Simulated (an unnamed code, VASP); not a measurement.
# Al3S4I: VASP beside the unnamed code

```
Al S I
1.0
     6.12283    0.00000    0.00000
    -3.06141    5.30252    0.00000
     0.00000    0.00000    7.52843
Al S I
3 4 1
Direct
  0.48013 0.00000 0.50000
  0.00000 0.48013 0.50000
  0.51987 0.51987 0.50000
  0.33333 0.66667 0.70946
  0.33333 0.66667 0.29054
  0.66667 0.33333 0.29054
  0.66667 0.33333 0.70946
  0.00000 0.00000 0.50000
```

Alike in both runs: functional PBE; k mesh 3 × 3 × 2; occupations gaussian, width 0.15 eV; no spin polarisation.

The unnamed code relaxed the structure, and its values are those at the end. VASP's run is a single point on that final structure, the one shown.

```csv
,VASP,unnamed code
version,VASP 6.6.1,unnamed code
potentials or method,"VASP PAW PBE potentials, release 64 (Al, S, I)","scalar-relativistic, plane waves, PAW"
plane-wave cutoff (eV),520,420
valence electrons in the cell,40,50
```

The unnamed code gave:

| Quantity | Value |
| --- | --- |
| gap on the k mesh at the Fermi level (eV) | 2.52 |
| least direct gap on the mesh (eV) | 2.68 |
| pressure (GPa) | 0.1 |
| rms of the force components (eV/Å) | 0.009 |

Problem. Estimate VASP's values.

Solution. gap on the k mesh at the Fermi level (eV): 2.53; least direct gap on the mesh (eV): 2.71; pressure (GPa): 0.0; rms of the force components (eV/Å): 0.017.

VASP's potentials hold 40 valence electrons a cell and the unnamed code's 50, so a difference there can come from the potentials and not from the codes.

Neither program's run includes spin-orbit coupling.

How long it took:

- unnamed code: 8 s of wall time on 1 thread of an AMD EPYC 9R45 (Zen 5), started by `dft run input.yaml --threads 1 --pin off --max-ram 2560MiB --backend cpu --events-out ev --progress --plain --runs-dir out`.

Each time is that of a single run on a host shared with other jobs, which can slow it. The unnamed code's time covers its whole relaxation, of 7 steps. The unnamed code was a development build.
